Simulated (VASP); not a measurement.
Set up this calculation in VASP 6.6.1, as the native input.

```
Task                   : single point
Functional             : PBE
Potentials or basis    : VASP PAW PBE potentials, release 64 (Ta_pv, Si, N)
Cutoff                 : 600 eV
k mesh                 : 2 × 3 × 2
Occupations            : gaussian, width 0.15 eV
Spin                   : no spin polarisation
Dipole correction      : no
Further INCAR settings : ALGO = Normal; EDIFF = 1e-06; NBANDS = 34
```

The structure of Ta3Si3N lies in POSCAR:

```
Ta3Si3N
1.0
    4.6038328619      0.0000000000      0.1472730642
    0.0000000000      3.4379359748      0.0000000000
    0.0949800498      0.0000000000      7.4511642994
Ta Si N
3 3 1
Direct
    0.5108565576      0.5000000000      0.1551667263
    0.0062470758      0.0000000000      0.2932379918
    0.0257606054      0.5000000000      0.8845939617
    0.9109150682      0.0000000000      0.6379342409
    0.4885703968      0.0000000000      0.4380604753
    0.5356399860      0.5000000000      0.7728354615
    1.0140112503      0.5000000000      0.1515041624
```

The cell was generated, and may not be a known phase.

These files were run (other wordings do the same):

INCAR

```
SYSTEM = Ta3Si3N
PREC     = Accurate       ! precision mode
ENCUT    = 600            ! plane-wave cutoff, eV
EDIFF    = 1E-6           ! SCF threshold, eV
ISMEAR   = 0              ! smearing method
SIGMA    = 0.15           ! smearing width, eV
LREAL    = .FALSE.        ! projectors in reciprocal space
LASPH    = .TRUE.         ! aspherical terms in the spheres
NELM     = 120            ! most SCF steps
ALGO     = Normal         ! electronic algorithm
ISIF     = 2              ! what is computed and relaxed
LWAVE    = .FALSE.        ! write WAVECAR
LCHARG   = .FALSE.        ! write CHGCAR
GGA      = PE             ! functional
NBANDS   = 34             ! bands
GGA_COMPAT= .FALSE.
```

KPOINTS

```
Automatic mesh
0
G
  2 3 2
  0 0 0
```

Potentials or basis: VASP PAW PBE potentials, release 64 (Ta_pv, Si, N).

Command:

```console
$ cat potpaw_PBE.64/Ta_pv/POTCAR potpaw_PBE.64/Si/POTCAR potpaw_PBE.64/N/POTCAR > POTCAR
$ mpirun -np 1 vasp_std > vasp.out
```

It gave:

The pressure is 0.2 GPa and the largest force is 0.082 eV/Å. The band gap on the k mesh is zero (bands 25 and 26 overlap by 0.67 eV).

Caveat: the k points lie up to 0.68 Å⁻¹ apart, too coarse for converged energies and pressures of a metal; spin-orbit coupling is left out, which moves the levels of the heavy elements.

Run time: 38 s on 1 thread of Intel Xeon 8481C (shared host), peak memory 0.26 GiB.
